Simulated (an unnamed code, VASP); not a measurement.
# Two plane-wave programs on Tl

```
Tl
1.0
     6.59023    0.00000    0.00000
     0.00000    6.59023    0.00000
     0.00000    0.00000    6.59023
Tl
8
Direct
  0.00000 0.00000 0.00000
  0.50000 0.50000 0.50000
  0.25000 0.00000 0.50000
  0.75000 0.00000 0.50000
  0.50000 0.25000 0.00000
  0.50000 0.75000 0.00000
  0.00000 0.50000 0.25000
  0.00000 0.50000 0.75000
```

Alike in both runs: functional BLYP; k mesh 4 × 4 × 4; occupations fermi-dirac, width 0.1 eV; no spin polarisation.

The unnamed code relaxed the structure, and its values are those at the end. VASP's run is a single point on that final structure, the one shown.

```csv
,VASP,unnamed code
version,VASP 6.6.1,unnamed code
potentials or method,"VASP PAW PBE potentials, release 64 (Tl_d)","plane waves (420 eV) with PAW, scalar-relativistic"
plane-wave cutoff (eV),520,420
valence electrons in the cell,104,104
```

|  | VASP | unnamed code | unnamed code less VASP |
| --- | --- | --- | --- |
| pressure (GPa) | 0.0 | 0.0 | -0.01 |

VASP's potentials were made for PBE, not for BLYP. The functional is the same, so the differences come from potentials, cutoffs and numerics.

Spin-orbit coupling is off throughout.

Cost of the runs:

- unnamed code: 11 s of wall time on 4 threads of an Arm Neoverse V1, started by `dft run input.yaml --threads 4 --pin off --max-ram 8192MiB --backend cpu --events-out ev --progress --plain --runs-dir out`.

Each run was timed once on a host shared with other jobs, which can slow it. The unnamed code's time covers its whole relaxation, of 6 steps. The unnamed code was a development build. These times show the scale of the cost.
